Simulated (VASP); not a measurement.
# Cr (Pm-3m) in VASP: a series of runs, part 2 of 2

VASP 6.6.1.

## (5) Single point, BLYP (volume scaled by 0.88)

INCAR

```
SYSTEM = Cr
PREC = Accurate
ENCUT = 520
EDIFF = 1E-7
ISMEAR = -1
SIGMA = 0.1
LREAL = .FALSE.
LASPH = .TRUE.
NELM = 100
ALGO = Normal
ISIF = 2
LWAVE = .FALSE.
LCHARG = .TRUE.
GGA = B5
ALDAX = 1.0
AGGAX = 1.0
AGGAC = 1.0
ALDAC = 0.0
LELF = .TRUE.
LVHAR = .TRUE.
NBANDS = 12
```

KPOINTS

```
Automatic mesh
0
G
  15 15 15
  0 0 0
```

POSCAR

```
Cr
1.0
    2.2688275408      0.0000000000      0.0000000000
    0.0000000000      2.2688275408      0.0000000000
    0.0000000000      0.0000000000      2.2688275408
Cr
1
Direct
    0.0000000000      0.0000000000      0.0000000000
```

Potentials or basis: VASP PAW PBE potentials, release 64 (Cr_pv).

On the command line:

```bash
cat potpaw_PBE.64/Cr_pv/POTCAR > POTCAR
mpirun -np 1 vasp_std > vasp.out
```

OUTCAR:

```text
SYSTEM = Cr
   PREC = Accurate
   ENCUT = 520
   EDIFF = 1E-7
   ISMEAR = -1
   LREAL = .FALSE.
   LASPH = .TRUE.
   NELM = 100
   ISIF = 2
   GGA = B5

 ion  position               nearest neighbor table
   1  0.000  0.000  0.000-

  LATTYP: Found a simple cubic cell.
 ALAT       =     2.2688275408

  Lattice vectors:

 A1 = (   2.2688275408,   0.0000000000,   0.0000000000)
 A2 = (   0.0000000000,   2.2688275408,   0.0000000000)
 A3 = (   0.0000000000,   0.0000000000,   2.2688275408)

Analysis of symmetry for initial positions (statically):
=====================================================================
 Subroutine PRICEL returns:
 Original cell was already a primitive cell.

 Routine SETGRP: Setting up the symmetry group for a
 simple cubic supercell.

 Subroutine GETGRP returns: Found 48 space group operations
 (whereof 48 operations were pure point group operations)
 out of a pool of 48 trial point group operations.

The static configuration has the point symmetry O_h .

Analysis of symmetry for dynamics (positions and initial velocities):
=====================================================================
 Subroutine PRICEL returns:
 Original cell was already a primitive cell.

 Routine SETGRP: Setting up the symmetry group for a
 simple cubic supercell.

 Subroutine GETGRP returns: Found 48 space group operations
 (whereof 48 operations were pure point group operations)
 out of a pool of 48 trial point group operations.

The dynamic configuration has the point symmetry O_h .

 Subroutine INISYM returns: Found 48 space group operations
 (whereof 48 operations are pure point group operations),
 and found     1 'primitive' translations

----------------------------------------------------------------------------------------

                                     Primitive cell

  volume of cell :      11.6790

[... 105 lines left out ...]
     AMIX     =   0.40;   BMIX     =  1.00
     AMIX_MAG =   1.60;   BMIX_MAG =  1.00
  volume/ion in A,a.u.               =      11.68        78.81
  Fermi-wavevector in a.u.,A,eV,Ry     =   1.651963  3.121758 37.130070  2.728983
  Thomas-Fermi vector in A             =   2.740653
   LORBIT       =      0    0 simple, 1 ext, 2 COOP (PROOUT), +10 PAW based schemes
   GGA     = B5    functional components
   LHFCALC =     F    Hartree Fock is set to
   AEXX    =    0.0000 exact exchange contribution
   IVDW    =     0    specifies the selected vdW correction
   LEPSILON=     F    determine dielectric tensor
   LRPA    =     F    only Hartree local field effects (RPA)
 non-spin polarized calculation
  energy-cutoff  :      520.00
  volume of cell :       11.68
 maximum number of plane-waves:       322
 NGX is ok and might be reduce to    18
   NGX =  9   NGY =  9   NGZ =  9

 number of electron      11.9999989 magnetization

 Free energy of the ion-electron system (eV)
  ---------------------------------------------------
  ext. energy  EPLUGINS =         0.00000000
  ---------------------------------------------------
  free energy    TOTEN  =        -7.37039610 eV

  energy without entropy =       -7.32295711  energy(sigma->0) =       -7.34667661

 E-fermi :  11.3741     XC(G=0): -12.8693

 val. band max:       11.3563651266   @ k =   0.4667   0.2667   0.1333
 cond. band min:      11.4227343978   @ k =   0.4000   0.2667   0.0667
 fundamental gap:      0.0663692711
 Fermi energy:        11.3741384505

 k-point     1 :       0.0000    0.0000    0.0000
  band No.  band energies     occupation
      1     -30.8695      2.00000
      2     -30.8695      2.00000
      3     -30.8695      2.00000
      4       3.9426      2.00000
      5       7.7722      2.00000
      6       7.7723      2.00000
      7      14.1701      0.00000
      8      14.1701      0.00000
      9      14.1701      0.00000
     10      18.6769      0.00000
     11      32.3295      0.00000
     12      32.3295      0.00000
[... 331 lines left out ...]
 k-point    24 :       0.3333    0.2000    0.0000
  band No.  band energies     occupation
      1     -31.8384      2.00000
      2     -31.2392      2.00000
      3     -30.7370      2.00000
      4       7.5231      2.00000
      5       8.9085      2.00000
      6      10.3417      1.99993
      7      12.5689      0.00001
      8      12.8347      0.00000
      9      13.5683      0.00000
     10      18.6769      0.00000
     11      22.6345      0.00000
     12      29.4329      0.00000

 [... further k-points ...]
[... 5 lines left out ...]
  --------------------------------------------------------------------------------------
  -------------------------------------------------------------------------------------
  Total        2.1564423      2.1564423      2.1564423      0.0000000     -0.0000000     -0.0000000
  in kB      295.8312019    295.8312019    295.8312019      0.0000000     -0.0000000     -0.0000000
  external PRESSURE =     295.8312019 kB  Pullay stress =       0.0000000 kB

 VOLUME and BASIS-vectors are now :
 -----------------------------------------------------------------------------
  energy-cutoff  :      520.00
  volume of cell :       11.68
      direct lattice vectors                 reciprocal lattice vectors
     2.268827541  0.000000000  0.000000000     0.440756286  0.000000000  0.000000000
     0.000000000  2.268827541  0.000000000     0.000000000  0.440756286  0.000000000
     0.000000000  0.000000000  2.268827541     0.000000000  0.000000000  0.440756286

 POSITION                                       TOTAL-FORCE (eV/Angst)
 -----------------------------------------------------------------------------------
      0.00000      0.00000      0.00000         0.000000      0.000000      0.000000
 -----------------------------------------------------------------------------------
    total drift:                               -0.000000      0.000000      0.000000

  FREE ENERGIE OF THE ION-ELECTRON SYSTEM (eV)
  ---------------------------------------------------
  free  energy   TOTEN  =        -7.3703961009 eV

  energy  without entropy=       -7.3229571094  energy(sigma->0) =       -7.34667661
```

OSZICAR:

```text
N       E                     dE             d eps       ncg     rms          rms(c)
DAV:   1     0.846978316322E+02    0.84698E+02   -0.70301E+03  2888   0.118E+03
DAV:   2    -0.683479343223E+01   -0.91533E+02   -0.87668E+02  2932   0.297E+02
DAV:   3    -0.811375340033E+01   -0.12790E+01   -0.12723E+01  3156   0.428E+01
DAV:   4    -0.812046104982E+01   -0.67076E-02   -0.67073E-02  3136   0.311E+00
DAV:   5    -0.812054200068E+01   -0.80951E-04   -0.80951E-04  3128   0.317E-01    0.108E+01
DAV:   6    -0.737780549235E+01    0.74274E+00   -0.23399E+00  3016   0.236E+01    0.160E+00
DAV:   7    -0.737195436115E+01    0.58511E-02   -0.23156E-02  2944   0.218E+00    0.107E+00
DAV:   8    -0.737044863215E+01    0.15057E-02   -0.49254E-03  3072   0.828E-01    0.761E-02
DAV:   9    -0.737041023581E+01    0.38396E-04   -0.13204E-04  3032   0.134E-01    0.184E-02
DAV:  10    -0.737039526396E+01    0.14972E-04   -0.19913E-05  3116   0.665E-02    0.222E-03
DAV:  11    -0.737039568644E+01   -0.42248E-06   -0.19437E-07  2676   0.622E-03    0.109E-03
DAV:  12    -0.737039600990E+01   -0.32346E-06   -0.49074E-08  2008   0.274E-03    0.271E-04
DAV:  13    -0.737039612126E+01   -0.11136E-06   -0.80006E-09  1500   0.119E-03    0.805E-05
DAV:  14    -0.737039610089E+01    0.20368E-07   -0.98206E-10  1484   0.488E-04
   1 F= -.73703961E+01 E0= -.73466766E+01  d E =-.474390E-01
```

Run time: 8.8 s. Hardware: 1 thread of Intel Xeon 6975P-C (Granite Rapids), shared host; peak memory 0.12 GiB.

What came out:

| Item | Value |
| --- | --- |
| Free energy | -7.3704 eV |
| Pressure | 29.6 GPa |
| Band gap on the k mesh | zero (band 6 reaches 12.50 eV, above the bottom of band 7 at 10.55 eV) |

Caveat: the PAW data sets were made with another functional, which shifts forces and pressure a little; the run has no spin polarisation.

## (6) Single point, BLYP (volume scaled by 0.92)

INCAR

```
AGGAC = 1.0
AGGAX = 1.0
ALDAC = 0.0
ALDAX = 1.0
ALGO = Normal
EDIFF = 1E-7
ENCUT = 520
GGA = B5
ISIF = 2
ISMEAR = -1
LASPH = T
LCHARG = F
LREAL = F
LWAVE = F
NBANDS = 12
NELM = 60
PREC = Accurate
SIGMA = 0.1
```

KPOINTS

```
k-points
0
Gamma
  15 15 15
```

POSCAR

```
Cr
1.0
    2.3026956316      0.0000000000      0.0000000000
    0.0000000000      2.3026956316      0.0000000000
    0.0000000000      0.0000000000      2.3026956316
Cr
1
Direct
    0.0000000000      0.0000000000      0.0000000000
```

Potentials or basis: VASP PAW PBE potentials, release 64 (Cr_pv).

On the command line:

```bash
cat potpaw_PBE.64/Cr_pv/POTCAR > POTCAR
mpirun -np 1 vasp_std > vasp.out
```

OUTCAR:

```text
EDIFF = 1E-7
   ENCUT = 520
   GGA = B5
   ISIF = 2
   ISMEAR = -1
   LASPH = T
   LREAL = F
   NELM = 60
   PREC = Accurate

 ion  position               nearest neighbor table
   1  0.000  0.000  0.000-

  LATTYP: Found a simple cubic cell.
 ALAT       =     2.3026956316

  Lattice vectors:

 A1 = (   2.3026956316,   0.0000000000,   0.0000000000)
 A2 = (   0.0000000000,   2.3026956316,   0.0000000000)
 A3 = (   0.0000000000,   0.0000000000,   2.3026956316)

Analysis of symmetry for initial positions (statically):
=====================================================================
 Subroutine PRICEL returns:
 Original cell was already a primitive cell.

 Routine SETGRP: Setting up the symmetry group for a
 simple cubic supercell.

 Subroutine GETGRP returns: Found 48 space group operations
 (whereof 48 operations were pure point group operations)
 out of a pool of 48 trial point group operations.

The static configuration has the point symmetry O_h .

Analysis of symmetry for dynamics (positions and initial velocities):
=====================================================================
 Subroutine PRICEL returns:
 Original cell was already a primitive cell.

 Routine SETGRP: Setting up the symmetry group for a
 simple cubic supercell.

 Subroutine GETGRP returns: Found 48 space group operations
 (whereof 48 operations were pure point group operations)
 out of a pool of 48 trial point group operations.

The dynamic configuration has the point symmetry O_h .

 Subroutine INISYM returns: Found 48 space group operations
 (whereof 48 operations are pure point group operations),
 and found     1 'primitive' translations

----------------------------------------------------------------------------------------

                                     Primitive cell

  volume of cell :      12.2098

  direct lattice vectors                    reciprocal lattice vectors
[... 107 lines left out ...]
  Fermi-wavevector in a.u.,A,eV,Ry     =   1.627666  3.075843 36.045883  2.649298
  Thomas-Fermi vector in A             =   2.720424
   LORBIT       =      0    0 simple, 1 ext, 2 COOP (PROOUT), +10 PAW based schemes
   GGA     = B5    functional components
   LHFCALC =     F    Hartree Fock is set to
   AEXX    =    0.0000 exact exchange contribution
   IVDW    =     0    specifies the selected vdW correction
   LEPSILON=     F    determine dielectric tensor
   LRPA    =     F    only Hartree local field effects (RPA)
 non-spin polarized calculation
  energy-cutoff  :      520.00
  volume of cell :       12.21
 maximum number of plane-waves:       341
 NGX is ok and might be reduce to    18
   NGX =  9   NGY =  9   NGZ =  9

 number of electron      11.9999989 magnetization

 Free energy of the ion-electron system (eV)
  ---------------------------------------------------
  ext. energy  EPLUGINS =         0.00000000
  ---------------------------------------------------
  free energy    TOTEN  =        -7.44865046 eV

  energy without entropy =       -7.39954858  energy(sigma->0) =       -7.42409952

 E-fermi :  10.7469     XC(G=0): -12.6214

 val. band max:       10.7344454075   @ k =   0.4000   0.3333   0.1333
 cond. band min:      10.7570654926   @ k =   0.4000   0.2667   0.0667
 fundamental gap:      0.0226200851
 Fermi energy:        10.7469303201

 k-point     1 :       0.0000    0.0000    0.0000
  band No.  band energies     occupation
      1     -31.5514      2.00000
      2     -31.5514      2.00000
      3     -31.5514      2.00000
      4       3.4695      2.00000
      5       7.3473      2.00000
      6       7.3473      2.00000
      7      13.3892      0.00000
      8      13.3892      0.00000
      9      13.3892      0.00000
     10      18.0086      0.00000
     11      31.1181      0.00000
     12      31.1181      0.00000
[... 331 lines left out ...]
 k-point    24 :       0.3333    0.2000    0.0000
  band No.  band energies     occupation
      1     -32.4039      2.00000
      2     -31.8769      2.00000
      3     -31.4355      2.00000
      4       7.0009      2.00000
      5       8.4139      2.00000
      6       9.7485      1.99991
      7      11.8907      0.00002
      8      12.1062      0.00000
      9      12.8261      0.00000
     10      18.0086      0.00000
     11      21.5592      0.00000
     12      28.2564      0.00000

 [... further k-points ...]
[... 5 lines left out ...]
  --------------------------------------------------------------------------------------
  -------------------------------------------------------------------------------------
  Total        1.3614937      1.3614937      1.3614937      0.0000000      0.0000000      0.0000000
  in kB      178.6555947    178.6555947    178.6555947      0.0000000      0.0000000      0.0000000
  external PRESSURE =     178.6555947 kB  Pullay stress =       0.0000000 kB

 VOLUME and BASIS-vectors are now :
 -----------------------------------------------------------------------------
  energy-cutoff  :      520.00
  volume of cell :       12.21
      direct lattice vectors                 reciprocal lattice vectors
     2.302695632  0.000000000  0.000000000     0.434273634  0.000000000  0.000000000
     0.000000000  2.302695632  0.000000000     0.000000000  0.434273634  0.000000000
     0.000000000  0.000000000  2.302695632     0.000000000  0.000000000  0.434273634

 POSITION                                       TOTAL-FORCE (eV/Angst)
 -----------------------------------------------------------------------------------
      0.00000      0.00000      0.00000         0.000000      0.000000      0.000000
 -----------------------------------------------------------------------------------
    total drift:                                0.000000      0.000000      0.000000

  FREE ENERGIE OF THE ION-ELECTRON SYSTEM (eV)
  ---------------------------------------------------
  free  energy   TOTEN  =        -7.4486504559 eV

  energy  without entropy=       -7.3995485807  energy(sigma->0) =       -7.42409952
```

OSZICAR:

```text
N       E                     dE             d eps       ncg     rms          rms(c)
DAV:   1     0.854055459200E+02    0.85406E+02   -0.71731E+03  2916   0.118E+03
DAV:   2    -0.692874229170E+01   -0.92334E+02   -0.88399E+02  2912   0.296E+02
DAV:   3    -0.824837023960E+01   -0.13196E+01   -0.13124E+01  3116   0.433E+01
DAV:   4    -0.825559620528E+01   -0.72260E-02   -0.72258E-02  3164   0.320E+00
DAV:   5    -0.825568874185E+01   -0.92537E-04   -0.92538E-04  3120   0.332E-01    0.102E+01
DAV:   6    -0.745621191811E+01    0.79948E+00   -0.26719E+00  3008   0.249E+01    0.153E+00
DAV:   7    -0.744978326255E+01    0.64287E-02   -0.33246E-02  2944   0.274E+00    0.101E+00
DAV:   8    -0.744870860651E+01    0.10747E-02   -0.53514E-03  3016   0.843E-01    0.800E-02
DAV:   9    -0.744866640148E+01    0.42205E-04   -0.20249E-04  3024   0.175E-01    0.197E-02
DAV:  10    -0.744864962477E+01    0.16777E-04   -0.28420E-05  3148   0.813E-02    0.277E-03
DAV:  11    -0.744864993049E+01   -0.30572E-06   -0.29197E-07  3084   0.756E-03    0.977E-04
DAV:  12    -0.744865047477E+01   -0.54428E-06   -0.55015E-08  2184   0.203E-03    0.237E-04
DAV:  13    -0.744865045594E+01    0.18828E-07   -0.38146E-09  1496   0.894E-04
   1 F= -.74486505E+01 E0= -.74240995E+01  d E =-.491019E-01
```

Run time: 8.1 s. Hardware: 1 thread of Intel Xeon 6975P-C (Granite Rapids), shared host; peak memory 0.12 GiB.

Results:

* Free energy: -7.4487 eV
* Pressure: 17.9 GPa
* Band gap on the k mesh: zero (band 6 reaches 11.83 eV, above the bottom of band 7 at 9.99 eV)

Caveat: the PAW data sets were made with another functional, which shifts forces and pressure a little; the run has no spin polarisation. Spin polarisation is off, so any magnetic state and its effect on volume and gap are missing.

## (7) Summary

| cell | k mesh | gap on the mesh (eV) | pressure (GPa) |
| --- | --- | --- | --- |
| a = 2.368 Å, 1 atom | 13 × 13 × 13 | none | 0.0 |
| a = 2.269 Å, 1 atom | 15 × 15 × 15 | none | 29.6 |
| a = 2.303 Å, 1 atom | 15 × 15 × 15 | none | 17.9 |

Alike in all rows: task single point; level BLYP; potentials or basis VASP PAW PBE potentials, release 64 (Cr_pv); no spin polarisation; cutoff (eV) 520; smearing fermi-dirac 0.1 eV.

Caveats: the PAW data sets were made with another functional, which shifts forces and pressure a little; the run has no spin polarisation.

Total energies depend on the potentials used, so only differences within one code and one set of settings carry meaning.
